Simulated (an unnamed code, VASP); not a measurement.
# Two plane-wave programs on Si6W

Contents of INCAR:

```
SYSTEM = Si6W
PREC     = Accurate       ! precision mode
ENCUT    = 520            ! plane-wave cutoff, eV
EDIFF    = 1E-6           ! SCF threshold, eV
ISMEAR   = 0              ! smearing method
SIGMA    = 0.05           ! smearing width, eV
LREAL    = .FALSE.        ! projectors in reciprocal space
LASPH    = .TRUE.         ! aspherical terms in the spheres
NELM     = 150            ! most SCF steps
ALGO     = Normal         ! electronic algorithm
ISIF     = 2              ! what is computed and relaxed
LWAVE    = .FALSE.        ! write WAVECAR
LCHARG   = .FALSE.        ! write CHGCAR
ISPIN    = 2              ! spin polarisation
MAGMOM   = 0 0 0 0 0 0 4  ! initial moments
LORBIT   = 11             ! projections on sites
LMAXMIX  = 4              ! l up to which the mixer works
LDIPOL   = .TRUE.       
IDIPOL   = 3            
DIPOL    = 0.5 0.5 0.487
GGA      = PS             ! functional
NBANDS   = 32             ! bands
```

Contents of KPOINTS:

```
Automatic mesh
0
G
  9 9 1
  0 0 0
```

File POSCAR:

```
Si6W
1.0
    3.8248883545      0.0000000000      0.0000000000
   -1.9124441773      3.3124504817      0.0000000000
    0.0000000000      0.0000000000     26.1211317213
Si W
6 1
Direct
    0.6666666667      0.3333333333      0.3254070340
    0.3333333333      0.6666666667      0.3559122531
    0.3333333333      0.6666666667      0.4464642100
    0.6666666667      0.3333333333      0.4756407863
    0.6666666667      0.3333333333      0.5672640819
    0.3333333333      0.6666666667      0.5929366410
    1.0000000000      1.0000000000      0.6454777522
```

Input for the unnamed code:

```yaml
crystal:
  lattice:
    - [3.8248883545, 0.0, 0.0]
    - [-1.9124441773, 3.3124504817, 0.0]
    - [0.0, 0.0, 26.1211317213]
  atoms:
    - { symbol: Si, position: [0.6666666667, 0.3333333333, 0.325407034] }
    - { symbol: Si, position: [0.3333333333, 0.6666666667, 0.3559122531] }
    - { symbol: Si, position: [0.3333333333, 0.6666666667, 0.44646421] }
    - { symbol: Si, position: [0.6666666667, 0.3333333333, 0.4756407863] }
    - { symbol: Si, position: [0.6666666667, 0.3333333333, 0.5672640819] }
    - { symbol: Si, position: [0.3333333333, 0.6666666667, 0.592936641] }
    - { symbol: W, position: [1.0, 1.0, 0.6454777522], spin: 4.0 }
basis:
  ecutwfc: 420
kpoints:
  mp_grid: { grid: [9, 9, 1] }
hamiltonian:
  xc: pbesol
scf:
  occupations: { method: gaussian, width: 0.05 }
output:
  forces: true
  stress: true
  eigenvalues: true
  populations: true
  write_density: true
  write_potential: true
  elf: true
  volumetric_format: npy
magnetization:
  spin_polarized: true
efield:
  axis: 3
  dipole_correction: true
  ramp_width: 0.04
```

Alike in both runs: task single point; functional PBEsol; k mesh 9 × 9 × 1; occupations gaussian, width 0.05 eV; collinear spin.

```csv
,VASP,unnamed code
version,VASP 6.6.1,unnamed code
potentials or method,"VASP PAW PBE potentials, release 64 (Si, W_sv)","scalar-relativistic, plane waves, PAW"
plane-wave cutoff (eV),520,420
valence electrons in the cell,38,38
```

```csv
,VASP,unnamed code,unnamed code less VASP
gap on the k mesh at the Fermi level (eV),none,none,-
rms of the force components (eV/Å),0.811,0.806,-0.0054
net moment per atom (μB),0.03,0.07,+0.044
size of the moment on the site where the two differ most (μB),0.27,0.08,-0.195
```

VASP's potentials were made for PBE, not for PBEsol. Site moments also hang on the region over which each program counts them. Atom by atom the forces differ by 0.013 eV/Å (rms over components). A gap of «none» marks a metal or a gap that the smearing closes. The unnamed code's warnings: xc potential rough in thin density.

Neither program's run includes spin-orbit coupling.

Time and hardware:

|  | unnamed code | VASP |
| --- | --- | --- |
| wall time | 45 s | not given |
| run on | 1 thread | 1 core |
| processor | Arm Neoverse V2 | AMD EPYC 9R45 (Zen 5) |
| launch command | `dft run input.yaml --threads 1 --pin off --max-ram 2560MiB --backend cpu --events-out ev --progress --plain --runs-dir out` | `mpirun -np 1 vasp_std > vasp.out` |

Each time is that of a single run on a shared host, so it is rough. A run may also have computed things that aren't shown. The unnamed code was a development build. These times show the scale of the cost.
